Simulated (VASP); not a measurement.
A run of VASP 6.6.1:

The input INCAR:

```
ALGO = Normal
EDIFF = 1E-8
ENCUT = 520
GGA = PE
ISIF = 2
ISMEAR = -1
ISPIN = 2
LASPH = T
LCHARG = F
LEFG = T
LMAXMIX = 4
LORBIT = 11
LREAL = F
LWAVE = F
MAGMOM = 4
NBANDS = 16
NELM = 150
PREC = Accurate
SIGMA = 0.05
```

Contents of KPOINTS:

```
k-points
0
Gamma
  14 14 14
```

File POSCAR:

```
Mn
1.0
    2.2876826683      0.0000000000      0.0000000000
    0.0000000000      2.2876826683      0.0000000000
    0.0000000000      0.0000000000      2.2876826683
Mn
1
Direct
    0.0000000000      0.0000000000      0.0000000000
```

Potentials or basis: VASP PAW PBE potentials, release 64 (Mn_pv).

The run is started by

```console
$ cat potpaw_PBE.64/Mn_pv/POTCAR > POTCAR
$ mpirun -np 1 vasp_std > vasp.out
```

Hardware: 1 thread of Intel(R) Xeon(R) 6975P-C (Granite Rapids), with other jobs on the host.

Estimate the wall time of this run.

It took 27 s on 1 thread of Intel(R) Xeon(R) 6975P-C (Granite Rapids), with other jobs on the host, peak memory 0.14 GiB. Counts: scf iterations 16, k points 120.
